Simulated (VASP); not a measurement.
Input of a VASP 6.6.1 run:

INCAR

```
ALGO     = Normal         # electronic algorithm
EDIFF    = 1E-6           # SCF threshold, eV
ENCUT    = 520            # plane-wave cutoff, eV
GGA      = CA             # functional
ISIF     = 2              # what is computed and relaxed
ISMEAR   = -1             # smearing method
LASPH    = T              # aspherical terms in the spheres
LCHARG   = T              # write CHGCAR
LELF     = T              # ELF
LREAL    = F              # projectors in reciprocal space
LVHAR    = T            
LWAVE    = F              # write WAVECAR
NBANDS   = 18             # bands
NELM     = 60             # most SCF steps
PREC     = Accurate       # precision mode
SIGMA    = 0.03           # smearing width, eV
```

The input KPOINTS:

```
k-points
0
Gamma
  13 13 13
```

The input POSCAR:

```
InPd
1.0
    3.2718847800      0.0000000000      0.0000000000
    0.0000000000      3.2718847800      0.0000000000
    0.0000000000      0.0000000000      3.2718847800
In Pd
1 1
Direct
    0.0000000000      0.0000000000      0.0091690270
    0.5000000000      0.5000000000      0.5000000000
```

Potentials or basis: VASP PAW LDA potentials, release 64 (In_d, Pd).

Run with:

```bash
$ cat potpaw_LDA.64/In_d/POTCAR potpaw_LDA.64/Pd/POTCAR > POTCAR
$ mpirun -np 1 vasp_std > vasp.out
```

Question: What does it give for the pressure?

Answer: -6.5 GPa.

Question: Predict the band gap on the k mesh.

Answer: Zero (an odd number of electrons rules out a gap without spin polarisation).

Question: Predict the largest force.

Answer: 0.101 eV/Å.

Forces in eV/Å, atoms in the order of the input:
```
In   0.000  0.000 -0.101
Pd   0.000  0.000  0.101
```

Caveat: the cell differs from its parent crystal (atom 1 (In) moved by [0.0, 0.0, 0.03] A); the cell stands under tension; spin-orbit coupling is left out, which moves the levels of the heavy elements.

Timing: the LDA single point behind this (2 atoms in its input) needed 71 s on one MPI rank of Intel Xeon Platinum 8259CL (Skylake/Cascade Lake). The host was shared with other jobs.
